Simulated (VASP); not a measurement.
# Hf in VASP: single point with PBEsol+D4

Aim: the single point of Hf with PBEsol+D4.

All numbers are computed with VASP 6.6.1; they aren't measurements. Logs are shortened: lines on timing, memory, paths and dates and some standing lists are left out, and cuts for length are marked.

## Step 1: The cell of the first run

The cell holds a slab with vacuum, 3 atoms: a = 3.250 Å, b = 3.250 Å, c = 25.235 Å, α = 90.00°, β = 90.00°, γ = 120.00°.

## Step 2: Single point, PBEsol+D4

The input, INCAR:

```
SYSTEM = Hf
  PREC = Accurate
  ENCUT = 400
  EDIFF = 1E-6
  ISMEAR = 1
  SIGMA = 0.1
  LREAL = .False.
  LASPH = .True.
  NELM = 120
  ALGO = Normal
  ISIF = 2
  LWAVE = .False.
  LCHARG = .False.
  LDIPOL = .True.
  IDIPOL = 3
  DIPOL = 0.5 0.5 0.371
  GGA = PS
  IVDW = 13
  NBANDS = 22
  GGA_COMPAT = .False.
  NELMDL = -8
```

The input, KPOINTS:

```
regular mesh
0
Gamma
  12 12 1
  0 0 0
```

The input, POSCAR:

```
Hf
1.0
    3.2499153270      0.0000000000      0.0000000000
   -1.6249576635      2.8145092333      0.0000000000
    0.0000000000      0.0000000000     25.2353358411
Hf
3
Direct
    0.6666666667      0.3333333333      0.2773888188
    0.3333333333      0.6666666667      0.3699107866
    0.6666666667      0.3333333333      0.4663426861
```

Potentials or basis: VASP PAW PBE potentials, release 64 (Hf_pv).

On the command line:

```console
cat potpaw_PBE.64/Hf_pv/POTCAR > POTCAR
mpirun -np 1 vasp_std > vasp.out
```

OUTCAR:

```text
SYSTEM = Hf
   PREC = Accurate
   ENCUT = 400
   EDIFF = 1E-6
   ISMEAR = 1
   LREAL = .False.
   LASPH = .True.
   NELM = 120
   ISIF = 2
   GGA = PS
   IVDW = 13
   NELMDL = -8

 ion  position               nearest neighbor table
   1  0.667  0.333  0.277-   2 3.00   2 3.00   2 3.00
   2  0.333  0.667  0.370-   1 3.00   1 3.00   1 3.00   3 3.07   3 3.07   3 3.07
   3  0.667  0.333  0.466-   2 3.07   2 3.07   2 3.07

  LATTYP: Found a hexagonal cell.
 ALAT       =     3.2499153270
 C/A-ratio  =     7.7649210216

  Lattice vectors:

 A1 = (   3.2499153270,   0.0000000000,   0.0000000000)
 A2 = (  -1.6249576635,   2.8145092333,   0.0000000000)
 A3 = (   0.0000000000,   0.0000000000,  25.2353358411)

Analysis of symmetry for initial positions (statically):
=====================================================================
 Subroutine PRICEL returns:
 Original cell was already a primitive cell.

 Routine SETGRP: Setting up the symmetry group for a
 hexagonal supercell.

 Subroutine GETGRP returns: Found  6 space group operations
 (whereof  6 operations were pure point group operations)
 out of a pool of 24 trial point group operations.

The static configuration has the point symmetry C_3v.

Analysis of symmetry for dynamics (positions and initial velocities):
=====================================================================
 Subroutine PRICEL returns:
 Original cell was already a primitive cell.

 Routine SETGRP: Setting up the symmetry group for a
 hexagonal supercell.

 Subroutine GETGRP returns: Found  6 space group operations
 (whereof  6 operations were pure point group operations)
 out of a pool of 24 trial point group operations.

The dynamic configuration has the point symmetry C_3v.

 Subroutine INISYM returns: Found  6 space group operations
 (whereof  6 operations are pure point group operations),
 and found     1 'primitive' translations

----------------------------------------------------------------------------------------

                                     Primitive cell

  volume of cell :     230.8255

  direct lattice vectors                    reciprocal lattice vectors
     3.249915327  0.000000000  0.000000000     0.307700324  0.177650865  0.000000000
    -1.624957664  2.814509233  0.000000000     0.000000000  0.355301730  0.000000000
[... 84 lines left out ...]
   NSW    =      0    number of steps for IOM
   IBRION =     -1    ionic relax: 0-MD 1-quasi-New 2-CG
   NFREE  =      0    steps in history (QN), initial steepest desc. (CG)
   ISIF   =      2    stress and relaxation
   ISYM   =      2    0-nonsym 1-usesym 2-fastsym
   POTIM  = 0.5000    time-step for ionic-motion
   TEBEG  =    0.0;   TEEND  =   0.0 temperature during run
   PSTRESS=    0.0 pullay stress
   NELECT =      30.0000    total number of electrons
   NUPDOWN=      -1.0000    fix difference up-down
   EMIN   =  10.00;   EMAX   =-10.00  energy-range for DOS
   EFERMI =   0.00;   METHOD = LEGACY
   ISMEAR =     1;   SIGMA  =   0.10  broadening in eV -4-tet -1-fermi 0-gaus
   EFERMI_NEDOS =   21; number of points for ismear=-14 and -15
   IALGO  =     38    algorithm
   IMIX   =      4    mixing-type and parameters
     AMIX     =   0.40;   BMIX     =  1.00
     AMIX_MAG =   1.60;   BMIX_MAG =  1.00
  volume/ion in A,a.u.               =      76.94       519.23
  Fermi-wavevector in a.u.,A,eV,Ry     =   0.829253  1.567062  9.356201  0.687661
  Thomas-Fermi vector in A             =   1.941769
   LORBIT       =      0    0 simple, 1 ext, 2 COOP (PROOUT), +10 PAW based schemes
   GGA     = PS    functional components
   LHFCALC =     F    Hartree Fock is set to
   AEXX    =    0.0000 exact exchange contribution
   IVDW    =    13    specifies the selected vdW correction
   LEPSILON=     F    determine dielectric tensor
   LRPA    =     F    only Hartree local field effects (RPA)
 non-spin polarized calculation
 Methfessel and Paxton  Order N= 1 SIGMA  =   0.10
  energy-cutoff  :      400.00
  volume of cell :      230.83
 maximum number of plane-waves:      4225
 NGX is ok and might be reduce to    24

 dipolmoment           0.000000      0.000000      0.000488 electrons x Angstroem

 number of electron      29.9999999 magnetization

 dipolmoment           0.000000      0.000000     -0.002158 electrons x Angstroem

 Free energy of the ion-electron system (eV)
  ---------------------------------------------------
  ext. energy  EPLUGINS =         0.00000000
  ---------------------------------------------------
  free energy    TOTEN  =       -29.20689497 eV

  energy without entropy =      -29.20658274  energy(sigma->0) =      -29.20679089

 E-fermi :  -1.5026     XC(G=0):  -4.1258

 val. band max:       -1.5612066645   @ k =   0.3333  -0.0000   0.0000
 cond. band min:      -1.4868203152   @ k =   0.0000   0.0000   0.0000
 fundamental gap:      0.0743863494
 Fermi energy:        -1.5025659913

 k-point     1 :       0.0000    0.0000    0.0000
  band No.  band energies     occupation
      1     -32.6044      2.00000
      2     -32.4429      2.00000
      3     -32.0411      2.00000
      4     -32.0411      2.00000
      5     -31.9808      2.00000
      6     -31.9808      2.00000
[... 464 lines left out ...]
     21       2.1908      0.00000
     22       2.3914      0.00000

------------------------ aborting loop because EDIFF is reached ----------------------------------------

 vacuum level on the upper side and lower side of the slab       (xc-potential included)        -0.031         0.010

  DFT-D4 for vdW energy calculation

  Edisp (eV):   -0.21897

  FORCE on cell =-STRESS in cart. coord.  units (eV):
  Direction    XX          YY          ZZ          XY          YZ          ZX
  --------------------------------------------------------------------------------------
  -------------------------------------------------------------------------------------
  Total      -4.91283    -4.91283    -0.92834    -0.00000     0.00000     0.00000
  in kB     -34.10035   -34.10035    -6.44369    -0.00000     0.00000     0.00000
  external pressure =      -24.88 kB  Pullay stress =        0.00 kB

 VOLUME and BASIS-vectors are now :
 -----------------------------------------------------------------------------
  energy-cutoff  :      400.00
  volume of cell :      230.83
      direct lattice vectors                 reciprocal lattice vectors
     3.249915327  0.000000000  0.000000000     0.307700324  0.177650865  0.000000000
    -1.624957664  2.814509233  0.000000000     0.000000000  0.355301730  0.000000000
     0.000000000  0.000000000 25.235335841     0.000000000  0.000000000  0.039626974

 POSITION                                       TOTAL-FORCE (eV/Angst)
 -----------------------------------------------------------------------------------
      1.62496      0.93817      7.00000         0.000000      0.000000     -0.019173
     -0.00000      1.87634      9.33482        -0.000000     -0.000000      0.405759
      1.62496      0.93817     11.76831        -0.000000      0.000000     -0.386587
 -----------------------------------------------------------------------------------
    total drift:                               -0.000000      0.000000      0.000431

  FREE ENERGIE OF THE ION-ELECTRON SYSTEM (eV)
  ---------------------------------------------------
  free  energy   TOTEN  =       -29.4258657674 eV

  energy  without entropy=      -29.4255535319  energy(sigma->0) =      -29.42576169

 vacuum level on the upper side and lower side of the slab         2.688         2.731
```

OSZICAR:

```text
N       E                     dE             d eps       ncg     rms          rms(c)
DAV:   1     0.715750995198E+02    0.71575E+02   -0.14742E+04  1220   0.882E+02
DAV:   2    -0.259274259374E+02   -0.97503E+02   -0.92760E+02  1052   0.207E+02
DAV:   3    -0.319862979740E+02   -0.60589E+01   -0.56551E+01  1056   0.383E+01
[... 30 lines left out ...]
DAV:  34    -0.292068825617E+02   -0.74098E-05   -0.11137E-06   644   0.350E-03    0.273E-02
DAV:  35    -0.292068913571E+02   -0.87954E-05   -0.67443E-06   696   0.564E-03    0.154E-02
DAV:  36    -0.292068926816E+02   -0.13245E-05   -0.37368E-07   606   0.277E-03    0.102E-02
DAV:  37    -0.292068943506E+02   -0.16690E-05   -0.15056E-06   662   0.345E-03    0.783E-04
DAV:  38    -0.292068949722E+02   -0.62158E-06   -0.26883E-07   474   0.213E-03
   1 F= -.29425866E+02 E0= -.29425762E+02  d E =-.312236E-03
```

Run time: 3 min. Hardware: 1 thread of Intel Xeon (Emerald Rapids), shared host; peak memory 0.31 GiB.

What came out:

```yaml
Free_energy: -29.4259 eV
Largest_force: 0.406 eV/Å
Band_gap_on_the_k_mesh: zero (bands 15 and 16 overlap by 1.34 eV)
Dispersion_energy_per_atom: -0.073 eV
```

Forces on the atoms (eV/Å):
```
Hf   0.000  0.000 -0.019
Hf   0.000  0.000  0.406
Hf   0.000  0.000 -0.387
```

Levels at points of the mesh, in eV from the Fermi level:
| k point | band 11 | band 12 | band 13 | band 14 | band 15 | band 16 | band 17 | band 18 | band 19 | band 20 |
| --- | --- | --- | --- | --- | --- | --- | --- | --- | --- | --- |
| (0.00, 0.00, 0.00) | -5.11 | -3.77 | -0.16 | 0.02 | 0.98 | 0.98 | 1.02 | 1.02 | 1.06 | 1.66 |
| (0.50, 0.00, 0.00) | -2.93 | -2.56 | -1.28 | -1.17 | 0.15 | 0.64 | 1.03 | 1.37 | 1.71 | 2.64 |

Caveat: the PAW data sets were made with another functional, which shifts forces and pressure a little; spin-orbit coupling is left out, which moves the levels of the heavy elements.

The gap in the log of VASP goes by the Fermi energy; the results here count the filled bands.